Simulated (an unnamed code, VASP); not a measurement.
Two plane-wave programs on Bi

The input INCAR:

```
SYSTEM = Bi
PREC = Accurate ; ENCUT = 520
EDIFF = 1E-6 ; ISMEAR = -1
SIGMA = 0.1 ; LREAL = .False.
LASPH = .True. ; NELM = 100
ALGO = Normal ; ISIF = 2
LWAVE = .False. ; LCHARG = .False.
GGA = B5 ; ALDAX = 1.0
AGGAX = 1.0 ; AGGAC = 1.0
ALDAC = 0.0 ; NBANDS = 22
```

Contents of KPOINTS:

```
Automatic mesh
0
Gamma
  11 11 6
  0 0 0
```

The input POSCAR:

```
Bi
1.0
    3.6269596071      0.0000000000      0.0000000000
   -1.8134798036      3.1410391582      0.0000000000
    0.0000000000      0.0000000000      6.0196806440
Bi
2
Direct
    0.3333333333      0.6666666667      0.2500000000
    0.6666666667      0.3333333333      0.7500000000
```

Input for the unnamed code:

```yaml
crystal:
  lattice:
    - [3.6269596071, 0.0, 0.0]
    - [-1.8134798036, 3.1410391582, 0.0]
    - [0.0, 0.0, 6.019680644]
  atoms:
    - { symbol: Bi, position: [0.3333333333, 0.6666666667, 0.25] }
    - { symbol: Bi, position: [0.6666666667, 0.3333333333, 0.75] }
hamiltonian:
  xc: blyp
  pseudopotentials:
    kind: paw
    paw:
      Bi: "pseudopotentials/Bi.paw"
basis:
  ecutwfc: 420
  fft_grid_basis: typed
kpoints:
  mp_grid: { grid: [11, 11, 6], shift: [0, 0, 0] }
magnetization:
  spin_polarized: false
scf:
  occupations: { method: fermi_dirac, width: 0.1 }
  lower_state_search: "off"
output:
  stress: true
```

Alike in both runs: task single point; functional BLYP; k mesh 11 × 11 × 6; occupations fermi-dirac, width 0.1 eV; no spin polarisation.

```csv
,VASP,unnamed code
version,VASP 6.6.1,unnamed code
potentials or method,"VASP PAW PBE potentials, release 64 (Bi_d)","plane waves (420 eV) with PAW, scalar-relativistic"
plane-wave cutoff (eV),520,420
valence electrons in the cell,30,30
```

```tsv
	VASP	unnamed code	unnamed code less VASP
pressure (GPa)	0.1	0.0	-0.07
traceless stress, the component that is largest in VASP (GPa)	0.31	0.32	+0.012
```

VASP's potentials were made for PBE, not for BLYP. The functional is the same, so the differences come from potentials, cutoffs and numerics.

Spin-orbit coupling is off throughout.
